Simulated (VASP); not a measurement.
Write the native input for VASP 6.6.1 that does the following.

* Task: single point
* Functional: PBEsol
* Potentials or basis: VASP PAW PBE potentials, release 64 (Mo_sv, S)
* Cutoff: 520 eV
* k mesh: 10 × 10 × 3
* Occupations: fermi-dirac, width 0.05 eV
* Spin: no spin polarisation
* Dipole correction: no
* Further INCAR settings: ALGO = Normal; EDIFF = 1e-07; NBANDS = 35

The structure of MoS2 lies in POSCAR:

```
MoS2
1.0
    2.9616432822      0.0000000000      0.0000000000
   -1.4808216411      2.5648583193      0.0000000000
    0.0000000000      0.0000000000     10.7464811285
Mo S
2 4
Direct
    0.6666666667      0.3333333333      0.7500000000
    0.3333333333      0.6666666667      0.2500000000
    0.6666666667      0.3333333333      0.3968892140
    0.3333333333      0.6666666667      0.8968892140
    0.6666666667      0.3333333333      0.1031107860
    0.3333333333      0.6666666667      0.6031107860
```

The input as run:

INCAR

```
ALGO = Normal ; EDIFF = 1E-7
ENCUT = 520 ; GGA = PS
ISIF = 2 ; ISMEAR = -1
LASPH = True ; LCHARG = True
LELF = True ; LREAL = False
LVHAR = True ; LWAVE = False
NBANDS = 35 ; NELM = 100
PREC = Accurate ; SIGMA = 0.05
```

KPOINTS

```
k-points
0
Gamma
  10 10 3
```

Potentials or basis: VASP PAW PBE potentials, release 64 (Mo_sv, S).

Launch:

```sh
$ cat potpaw_PBE.64/Mo_sv/POTCAR potpaw_PBE.64/S/POTCAR > POTCAR
$ mpirun -np 1 vasp_std > vasp.out
```

It gave:

```yaml
Pressure: 30.1 GPa
Largest_force: 0.023 eV/Å
Band_gap_on_the_k_mesh: zero (bands 26 and 27 overlap by 0.26 eV)
```

Caveat: the cell stands under pressure; the PAW data sets were made with another functional, which shifts forces and pressure a little.

Run time: 41 s on 1 thread of Intel(R) Xeon(R) 6975P-C (Granite Rapids) (shared host), peak memory 0.23 GiB.
